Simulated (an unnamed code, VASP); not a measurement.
# Al2Cu: VASP beside the unnamed code

INCAR

```
SYSTEM = Al2Cu
  PREC = Accurate
  ENCUT = 520
  EDIFF = 1E-6
  ISMEAR = 0
  SIGMA = 0.1
  LREAL = .False.
  LASPH = .True.
  NELM = 60
  ALGO = Fast
  ISIF = 2
  LWAVE = .False.
  LCHARG = .True.
  GGA = PE
  LELF = .True.
  LVHAR = .True.
  NBANDS = 16
```

KPOINTS

```
Automatic mesh
0
Gamma
  14 14 20
  0 0 0
```

The input POSCAR:

```
Al2Cu
1.0
    4.1051820000      0.0000000000      0.0000000000
    0.0000000000      4.1051820000      0.0000000000
    0.0000000000      0.0000000000      2.8913130000
Al Cu
2 1
Direct
    0.5000000000      0.0000000000      0.5000000000
    0.0000000000      0.5000000000      0.5000000000
    0.0000000000      0.0000000000      0.0000000000
```

Input for the unnamed code:

```yaml
crystal:
  lattice:
    - [4.105182, 0.0, 0.0]
    - [0.0, 4.105182, 0.0]
    - [0.0, 0.0, 2.891313]
  atoms:
    - { symbol: Al, position: [0.5, 0.0, 0.5] }
    - { symbol: Al, position: [0.0, 0.5, 0.5] }
    - { symbol: Cu, position: [0.0, 0.0, 0.0] }
basis:
  ecutwfc: 420
kpoints:
  mp_grid: { grid: [14, 14, 20] }
hamiltonian:
  xc: pbe
scf:
  occupations: { method: gaussian, width: 0.1 }
output:
  forces: true
  stress: true
  eigenvalues: true
```

Alike in both runs: task single point; functional PBE; k mesh 14 × 14 × 20; occupations gaussian, width 0.1 eV; no spin polarisation.

```csv
,VASP,unnamed code
version,VASP 6.6.1,unnamed code
potentials or method,"VASP PAW PBE potentials, release 64 (Al, Cu)","scalar-relativistic, plane waves, PAW"
plane-wave cutoff (eV),520,420
valence electrons in the cell,17,25
```

The unnamed code gave:

* gap on the k mesh at the Fermi level (eV): none
* pressure (GPa): 0.5
* traceless stress, the component that is largest in VASP (GPa): -0.88

Problem. What did VASP give for the same quantities?

Solution. gap on the k mesh at the Fermi level (eV): none; pressure (GPa): 0.5; traceless stress, the component that is largest in VASP (GPa): -0.89.

A gap of «none» marks a metal or a gap that the smearing closes. With one functional, cell and mesh, what is left measures potentials, basis and numerics. VASP's potentials hold 17 valence electrons a cell and the unnamed code's 25, so a difference there can come from the potentials and not from the codes.

Cost of the runs:

|  | VASP | unnamed code |
| --- | --- | --- |
| wall time | not given | 37 s |
| run on | 1 core | 1 thread |
| processor | Intel Xeon 6975P-C (Granite Rapids) | AMD EPYC (Zen 3) |
| launch command | `mpirun -np 1 vasp_std > vasp.out` | `dft run input.yaml --threads 1 --pin off --max-ram 2560MiB --backend cpu --events-out ev --progress --plain --runs-dir out` |

Each time is that of a single run on a shared host, so it is rough. A run may also have computed things that aren't shown. The unnamed code was a development build.
